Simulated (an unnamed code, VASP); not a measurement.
## Two plane-wave programs on Cd2S

```
CELL_PARAMETERS angstrom
3.53937 -1.93011 -0.05346
3.53937 1.93011 -0.05346
-0.60743 0.00000 5.91175
ATOMIC_POSITIONS crystal
Cd 0.51511 0.51511 0.46374
Cd 0.40812 0.40812 0.01261
S 0.07673 0.07673 0.77366
```

Change from the starting cell: the structure that the rattled cell fell into.

Alike in both runs: functional PBE; k mesh 10 × 10 × 6; occupations gaussian, width 0.01 eV; no spin polarisation.

The unnamed code relaxed the structure, and its values are those at the end. VASP's run is a single point on that final structure, the one shown.

```csv
,VASP,unnamed code
version,VASP 6.6.1,unnamed code
potentials or method,"VASP PAW PBE potentials, release 64 (Cd, S)","scalar-relativistic, plane waves, PAW"
plane-wave cutoff (eV),520,420
valence electrons in the cell,30,46
```

The unnamed code gave:

```
gap on the k mesh at the Fermi level (eV) : 0.26
least direct gap on the mesh (eV)         : 0.49
pressure (GPa)                            : 0.0
rms of the force components (eV/Å)        : 0.001
```

Question: Estimate VASP's values.

Answer: gap on the k mesh at the Fermi level (eV): 0.25; least direct gap on the mesh (eV): 0.49; pressure (GPa): 0.2; rms of the force components (eV/Å): 0.003.

With one functional, cell and mesh, what is left measures potentials, basis and numerics. VASP's potentials hold 30 valence electrons a cell and the unnamed code's 46, so a difference there can come from the potentials and not from the codes.

Run times:

|  | unnamed code | VASP |
| --- | --- | --- |
| wall time | 253 s | not given |
| run on | 1 thread | 1 core |
| processor | Intel Xeon Platinum 8259CL (Skylake/Cascade Lake) | Intel Xeon Platinum 8488C (Sapphire Rapids) |
| launch command | `dft run input.yaml --threads 1 --pin off --max-ram 2560MiB --backend cpu --events-out ev --progress --plain --runs-dir out` | `mpirun -np 1 vasp_std > vasp.out` |

Each time is that of a single run on a host shared with other jobs, which can slow it. The unnamed code's time covers its whole relaxation, of 9 steps. The unnamed code was a development build. These times show the scale of the cost.
